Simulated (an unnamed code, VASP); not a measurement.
# SiIrRu3 in VASP and in the unnamed code

Contents of INCAR:

```
ALGO = Fast ; EDIFF = 1E-7
EDIFFG = -0.04 ; ENCUT = 600
GGA = PE ; IBRION = 2
ISIF = 3 ; ISMEAR = 0
LASPH = T ; LCHARG = F
LREAL = F ; LWAVE = F
NELM = 80 ; NSW = 90
PREC = Accurate ; SIGMA = 0.1
```

Contents of KPOINTS:

```
k-points
0
Gamma
  4 4 4
```

POSCAR

```
SiIrRu3
1.0
    4.0907509600      0.0000000000      0.0000000000
    0.0000000000      4.0907509600      0.0000000000
    0.0000000000      0.0000000000      4.0907509600
Si Ru Ir
1 3 1
Direct
    0.0000000000      0.0000000000      0.0000000000
    0.5000000000      0.0000000000      0.0000000000
    0.0000000000      0.5000000000      0.0000000000
    0.0000000000      0.0000000000      0.5000000000
    0.5000000000      0.5000000000      0.5000000000
```

Input for the unnamed code:

```yaml
crystal:
  lattice:
    - [4.09075096, 0.0, 0.0]
    - [0.0, 4.09075096, 0.0]
    - [0.0, 0.0, 4.09075096]
  atoms:
    - { symbol: Si, position: [0.0, 0.0, 0.0] }
    - { symbol: Ru, position: [0.5, 0.0, 0.0] }
    - { symbol: Ru, position: [0.0, 0.5, 0.0] }
    - { symbol: Ru, position: [0.0, 0.0, 0.5] }
    - { symbol: Ir, position: [0.5, 0.5, 0.5] }
basis:
  ecutwfc: 420
kpoints:
  mp_grid: { grid: [4, 4, 4] }
hamiltonian:
  xc: pbe
scf:
  occupations: { method: gaussian, width: 0.1 }
  lower_state_search: "off"
output:
  forces: true
  stress: true
  eigenvalues: true
relax:
  adjacent_minimum: "off"
  f_tol: 0.04
  max_steps: 70
  cell: { stress_tol: 0.4 }
```

Alike in both runs: task relaxation of cell and atoms; functional PBE; k mesh 4 × 4 × 4; occupations gaussian, width 0.1 eV; no spin polarisation.

```csv
,VASP,unnamed code
version,VASP 6.6.1,unnamed code
potentials or method,"VASP PAW PBE potentials, release 64 (Si, Ru_pv, Ir), cutoff 600 eV","scalar-relativistic, plane waves, PAW"
valence electrons in the cell,55,69
```

The unnamed code gave:

| Item | Value |
| --- | --- |
| gap on the k mesh at the Fermi level, each at its own relaxed structure (eV) | none |
| relaxed volume (Å³/atom) | 15.94 |
| relaxed cell length with the largest relative difference (Å) | 4.304 |

Task: Which values does VASP return?

Result: gap on the k mesh at the Fermi level, each at its own relaxed structure (eV): none; relaxed volume (Å³/atom): 15.92; relaxed cell length with the largest relative difference (Å): 4.302.

A gap of «none» marks a metal or a gap that the smearing closes. VASP's potentials hold 55 valence electrons a cell and the unnamed code's 69, so a difference there can come from the potentials and not from the codes.

The k mesh is coarse, so the values compare programs but aren't converged. Neither program's run includes spin-orbit coupling. Noted on VASP's run: the volume moved by over 15 %.

How long it took:

- unnamed code: 10 s of wall time on 1 thread of an Intel Xeon Platinum 8488C (Sapphire Rapids), started by `dft run input.yaml --threads 1 --pin off --max-ram 2560MiB --backend cpu --events-out ev --progress --plain --runs-dir out`.

Each time is that of a single run on a shared host, so it is rough. The unnamed code's time covers its whole relaxation, of 6 steps. The unnamed code was a development build.
